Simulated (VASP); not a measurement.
# Hg2TeF2 (R3m) in VASP: single point with PBE

Aim: the single point of Hg2TeF2 with PBE.

Program: VASP 6.6.1. These are calculated values, not measurements. Logs are shortened: lines on timing, memory, paths and dates and some standing lists are left out, and cuts for length are marked.

## (1) The cell of the first run

The structure is trigonal, space group R3m (No. 160). The conventional cell has a = 4.870 Å, b = 4.870 Å, c = 19.048 Å, α = 90.00°, β = 90.00°, γ = 120.00°. Within 3.1 Å of Hg (site symmetry 3m) lie 1 F at 2.35 Å and 3 Te at 2.82 Å. Hg (site symmetry 3m) has 1 F at 2.05 Å and 1 Te at 2.64 Å within 2.7 Å. Te (site symmetry 3m) has 4 Hg at 2.64 to 2.82 Å and 3 F at 3.26 Å within 3.5 Å. F (site symmetry 3m) has 4 Hg at 2.35 to 2.81 Å within 3.1 Å. Within 2.7 Å of F (site symmetry 3m) lie 1 Hg at 2.05 Å.

The cell was generated, and may not be a known phase.

## (2) Single point, PBE

Contents of INCAR:

```
PREC = Accurate
ENCUT = 600
EDIFF = 1E-6
ISMEAR = 0
SIGMA = 0.15
LREAL = False
LASPH = True
NELM = 120
ALGO = Normal
ISIF = 2
LWAVE = False
LCHARG = False
GGA = PE
NBANDS = 30
GGA_COMPAT = False
```

Contents of KPOINTS:

```
regular mesh
0
Gamma
  3 3 3
```

Contents of POSCAR:

```
Hg2TeF2
1.0
    2.4347902597      1.4057268118      6.3494577771
   -2.4347902597      1.4057268118      6.3494577771
    0.0000000000     -2.8114536237      6.3494577771
Hg Te F
2 1 2
Direct
    0.7674161590      0.7674161590      0.7674161590
    0.2290110578      0.2290110578      0.2290110578
    0.0902944110      0.0902944110      0.0902944110
    0.8906874111      0.8906874111      0.8906874111
    0.3368822210      0.3368822210      0.3368822210
```

Potentials or basis: VASP PAW PBE potentials, release 64 (Hg, Te, F).

Started as:

```sh
$ cat potpaw_PBE.64/Hg/POTCAR potpaw_PBE.64/Te/POTCAR potpaw_PBE.64/F/POTCAR > POTCAR
$ mpirun -np 1 vasp_std > vasp.out
```

OUTCAR:

```text
PREC = Accurate
   ENCUT = 600
   EDIFF = 1E-6
   ISMEAR = 0
   LREAL = False
   LASPH = True
   NELM = 120
   ISIF = 2
   GGA = PE

 ion  position               nearest neighbor table
   1  0.767  0.767  0.767-   4 2.35   3 2.82   3 2.82   3 2.82   2 3.72   2 3.72   2 3.72
   2  0.229  0.229  0.229-   5 2.05   3 2.64   4 2.81   4 2.81   4 2.81   1 3.72   1 3.72   1 3.72

   3  0.090  0.090  0.090-   2 2.64   1 2.82   1 2.82   1 2.82
   4  0.891  0.891  0.891-   1 2.35   2 2.81   2 2.81   2 2.81
   5  0.337  0.337  0.337-   2 2.05

  LATTYP: Found a trigonal (rhomboedric) cell.
 ALAT       =     6.9440539702
 COS(alpha) =     0.7541178897

  Lattice vectors:

 A1 = (   2.4347902597,   1.4057268118,   6.3494577771)
 A2 = (  -2.4347902597,   1.4057268118,   6.3494577771)
 A3 = (   0.0000000000,  -2.8114536237,   6.3494577771)

Analysis of symmetry for initial positions (statically):
=====================================================================
 Subroutine PRICEL returns:
 Original cell was already a primitive cell.

 Routine SETGRP: Setting up the symmetry group for a
 trigonal (rhombohedral) supercell.

 Subroutine GETGRP returns: Found  6 space group operations
 (whereof  6 operations were pure point group operations)
 out of a pool of 12 trial point group operations.

The static configuration has the point symmetry C_3v.

Analysis of symmetry for dynamics (positions and initial velocities):
=====================================================================
 Subroutine PRICEL returns:
 Original cell was already a primitive cell.

 Routine SETGRP: Setting up the symmetry group for a
 trigonal (rhombohedral) supercell.

 Subroutine GETGRP returns: Found  6 space group operations
 (whereof  6 operations were pure point group operations)
 out of a pool of 12 trial point group operations.

The dynamic configuration has the point symmetry C_3v.

 Subroutine INISYM returns: Found  6 space group operations
 (whereof  6 operations are pure point group operations),
 and found     1 'primitive' translations

----------------------------------------------------------------------------------------

                                     Primitive cell

  volume of cell :     130.3918

  direct lattice vectors                    reciprocal lattice vectors
     2.434790260  1.405726812  6.349457777     0.205356498  0.118562629  0.052497921
    -2.434790260  1.405726812  6.349457777    -0.205356498  0.118562629  0.052497921
     0.000000000 -2.811453624  6.349457777     0.000000000 -0.237125258  0.052497921

  length of vectors
     6.944053970  6.944053970  6.944053970     0.242867083  0.242867083  0.242867083

  position of ions in fractional coordinates (direct lattice)
     0.767416159  0.767416159  0.767416159
     0.229011058  0.229011058  0.229011058
     0.090294411  0.090294411  0.090294411
     0.890687411  0.890687411  0.890687411
     0.336882221  0.336882221  0.336882221

  ion indices of the primitive-cell ions
   primitive index   ion index
                 1           1
                 2           2
                 3           3
                 4           4
                 5           5

----------------------------------------------------------------------------------------

 KPOINTS: regular mesh

Automatic generation of k-mesh.
 Grid dimensions read from file:
 generate k-points for:    3    3    3

 Generating k-lattice:

  Cartesian coordinates                     Fractional coordinates (reciprocal lattice)
     0.068452166  0.039520876  0.017499307     0.333333333 -0.000000000 -0.000000000
    -0.068452166  0.039520876  0.017499307    -0.000000000  0.333333333 -0.000000000
     0.000000000 -0.079041753  0.017499307     0.000000000  0.000000000  0.333333333

  Length of vectors
     0.080955694  0.080955694  0.080955694

  Shift w.r.t. Gamma in fractional coordinates (k-lattice)
     0.000000000  0.000000000  0.000000000

 Subroutine IBZKPT returns following result:
 ===========================================

 Found      6 irreducible k-points:

 Following reciprocal coordinates:
            Coordinates               Weight
  0.000000  0.000000  0.000000      1.000000
  0.333333 -0.000000 -0.000000      6.000000
  0.333333  0.333333 -0.000000      6.000000
 -0.333333  0.333333  0.000000      6.000000
  0.333333  0.333333  0.333333      2.000000
 -0.333333  0.333333  0.333333      6.000000
   k-points           NKPTS =      6   k-points in BZ     NKDIM =      6   number of bands    NBANDS=     30
   number of dos      NEDOS =    301   number of ions     NIONS =      5
   total plane-waves  NPLWV = 175616
   dimension x,y,z NGX =    56 NGY =   56 NGZ =   56
   dimension x,y,z NGXF=   112 NGYF=  112 NGZF=  112
   ions per type =               2   1   2
   NGX,Y,Z   is equivalent  to a cutoff of  13.41, 13.41, 13.41 a.u.
   NGXF,Y,Z  is equivalent  to a cutoff of  26.81, 26.81, 26.81 a.u.
 SYSTEM =  unknown system
   PREC   = accura    normal or accurate (medium, high low for compatibility)
   ISTART =      0    job   : 0-new  1-cont  2-samecut
   ICHARG =      2    charge: 1-file 2-atom 10-const
   ISPIN  =      1    spin polarized calculation?
   LNONCOLLINEAR =      F non collinear calculations
   LSORBIT =      F    spin-orbit coupling
   LASPH  =      T    aspherical Exc in radial PAW
   ENCUT  =  600.0 eV  44.10 Ry    6.64 a.u.  13.87 13.87 13.87*2*pi/ulx,y,z
   NELM   =    120;   NELMIN=  2; NELMDL= -5     # of ELM steps
   EDIFF  = 0.1E-05   stopping-criterion for ELM
   LREAL  =      F    real-space projection
   EDIFFG = 0.1E-04   stopping-criterion for IOM
   NSW    =      0    number of steps for IOM
   IBRION =     -1    ionic relax: 0-MD 1-quasi-New 2-CG
   NFREE  =      0    steps in history (QN), initial steepest desc. (CG)
   ISIF   =      2    stress and relaxation
   ISYM   =      2    0-nonsym 1-usesym 2-fastsym
   POTIM  = 0.5000    time-step for ionic-motion
   TEBEG  =    0.0;   TEEND  =   0.0 temperature during run
   PSTRESS=    0.0 pullay stress
   NELECT =      44.0000    total number of electrons
   NUPDOWN=      -1.0000    fix difference up-down
   EMIN   =  10.00;   EMAX   =-10.00  energy-range for DOS
   EFERMI =   0.00;   METHOD = LEGACY
   ISMEAR =     0;   SIGMA  =   0.15  broadening in eV -4-tet -1-fermi 0-gaus
   EFERMI_NEDOS =   21; number of points for ismear=-14 and -15
   IALGO  =     38    algorithm
   IMIX   =      4    mixing-type and parameters
     AMIX     =   0.40;   BMIX     =  1.00
     AMIX_MAG =   1.60;   BMIX_MAG =  1.00
  volume/ion in A,a.u.               =      26.08       175.99
  Fermi-wavevector in a.u.,A,eV,Ry     =   1.139748  2.153812 17.674323  1.299026
  Thomas-Fermi vector in A             =   2.276451
   LORBIT       =      0    0 simple, 1 ext, 2 COOP (PROOUT), +10 PAW based schemes
   GGA     = PE    functional components
   LHFCALC =     F    Hartree Fock is set to
   AEXX    =    0.0000 exact exchange contribution
   IVDW    =     0    specifies the selected vdW correction
   LEPSILON=     F    determine dielectric tensor
   LRPA    =     F    only Hartree local field effects (RPA)
 non-spin polarized calculation
 Gauss-broadening in eV      SIGMA  =   0.15
  energy-cutoff  :      600.00
  volume of cell :      130.39
 maximum number of plane-waves:      4362
   NGX = 27   NGY = 27   NGZ = 27

 number of electron      44.0000002 magnetization

 Free energy of the ion-electron system (eV)
  ---------------------------------------------------
  ext. energy  EPLUGINS =         0.00000000
  ---------------------------------------------------
  free energy    TOTEN  =       -11.61088697 eV

  energy without entropy =      -11.59745768  energy(sigma->0) =      -11.60417233

 E-fermi :   0.3838     XC(G=0):  -8.3807

 val. band max:        0.2606472744   @ k =   0.3333   0.3333   0.3333
 cond. band min:       0.4104572596   @ k =   0.0000   0.0000   0.0000
 fundamental gap:      0.1498099852
 Fermi energy:         0.3838171368

 k-point     1 :       0.0000    0.0000    0.0000
  band No.  band energies     occupation
      1     -21.1978      2.00000
      2     -20.3406      2.00000
      3     -10.8717      2.00000
      4      -6.3290      2.00000
      5      -6.2486      2.00000
      6      -6.2486      2.00000
[... 22 lines left out ...]
     29       7.4604      0.00000
     30       9.3256      0.00000

 k-point     2 :       0.3333   -0.0000   -0.0000
  band No.  band energies     occupation
      1     -21.1945      2.00000
      2     -20.3370      2.00000
      3     -10.6709      2.00000
      4      -6.3071      2.00000
      5      -6.0359      2.00000
      6      -6.0181      2.00000
[... 22 lines left out ...]
     29       8.0280      0.00000
     30       9.6650      0.00000

 k-point     3 :       0.3333    0.3333   -0.0000
  band No.  band energies     occupation
      1     -21.1942      2.00000
      2     -20.3370      2.00000
      3     -10.6865      2.00000
      4      -6.3116      2.00000
      5      -6.0288      2.00000
      6      -5.9606      2.00000
[... 22 lines left out ...]
     29       7.9874      0.00000
     30       9.0473      0.00000

 k-point     4 :      -0.3333    0.3333    0.0000
  band No.  band energies     occupation
      1     -21.1927      2.00000
      2     -20.3352      2.00000
      3     -10.5691      2.00000
      4      -6.2478      2.00000
      5      -5.9075      2.00000
      6      -5.8638      2.00000
[... 22 lines left out ...]
     29       8.7725      0.00000
     30       8.9735      0.00000

 k-point     5 :       0.3333    0.3333    0.3333
  band No.  band energies     occupation
      1     -21.1966      2.00000
      2     -20.3407      2.00000
      3     -10.9233      2.00000
      4      -6.2237      2.00000
      5      -6.2237      2.00000
      6      -6.1061      2.00000
[... 22 lines left out ...]
     29       7.4032      0.00000
     30       8.1385      0.00000

 k-point     6 :      -0.3333    0.3333    0.3333
  band No.  band energies     occupation
      1     -21.1938      2.00000
      2     -20.3370      2.00000
      3     -10.7066      2.00000
      4      -6.2189      2.00000
      5      -6.0159      2.00000
      6      -5.9660      2.00000
[... 22 lines left out ...]
     29       8.0315      0.00000
     30       8.5921      0.00000

------------------------ aborting loop because EDIFF is reached ----------------------------------------

  FORCE on cell =-STRESS in cart. coord.  units (eV):
  Direction    XX          YY          ZZ          XY          YZ          ZX
  --------------------------------------------------------------------------------------
  -------------------------------------------------------------------------------------
  Total        0.5385635      0.5385635      0.9966579      0.0000000     -0.0000000      0.0000000
  in kB        6.6175478      6.6175478     12.2463397      0.0000000     -0.0000000      0.0000000
  external PRESSURE =       8.4938118 kB  Pullay stress =       0.0000000 kB

 VOLUME and BASIS-vectors are now :
 -----------------------------------------------------------------------------
  energy-cutoff  :      600.00
  volume of cell :      130.39
      direct lattice vectors                 reciprocal lattice vectors
     2.434790260  1.405726812  6.349457777     0.205356498  0.118562629  0.052497921
    -2.434790260  1.405726812  6.349457777    -0.205356498  0.118562629  0.052497921
     0.000000000 -2.811453624  6.349457777     0.000000000 -0.237125258  0.052497921

 POSITION                                       TOTAL-FORCE (eV/Angst)
 -----------------------------------------------------------------------------------
      0.00000     -0.00000     14.61803         0.000000      0.000000     -0.096755
      0.00000     -0.00000      4.36229         0.000000      0.000000     -0.137337
      0.00000     -0.00000      1.71996         0.000000      0.000000     -0.091922
      0.00000     -0.00000     16.96615         0.000000     -0.000000      0.090812
      0.00000     -0.00000      6.41706         0.000000     -0.000000      0.235202
 -----------------------------------------------------------------------------------
    total drift:                               -0.000000      0.000000     -0.000169

  FREE ENERGIE OF THE ION-ELECTRON SYSTEM (eV)
  ---------------------------------------------------
  free  energy   TOTEN  =       -11.6108869706 eV

  energy  without entropy=      -11.5974576812  energy(sigma->0) =      -11.60417233
```

Run time: 85 s. Hardware: 1 thread of Intel Xeon 8481C, shared host; peak memory 0.42 GiB.

What came out:

```
Free energy            : -11.6109 eV
Pressure               : 0.8 GPa
Largest force          : 0.235 eV/Å
Band gap on the k mesh : 0.15 eV (least direct gap 0.21 eV)
```

Forces on the atoms (eV/Å):
```
Hg   0.000  0.000 -0.097
Hg   0.000  0.000 -0.137
Te   0.000  0.000 -0.092
F    0.000  0.000  0.091
F    0.000  0.000  0.235
```

Caveat: the k points lie up to 0.51 Å⁻¹ apart; spin-orbit coupling is left out, which moves the levels of the heavy elements. A k mesh can miss the band edges.
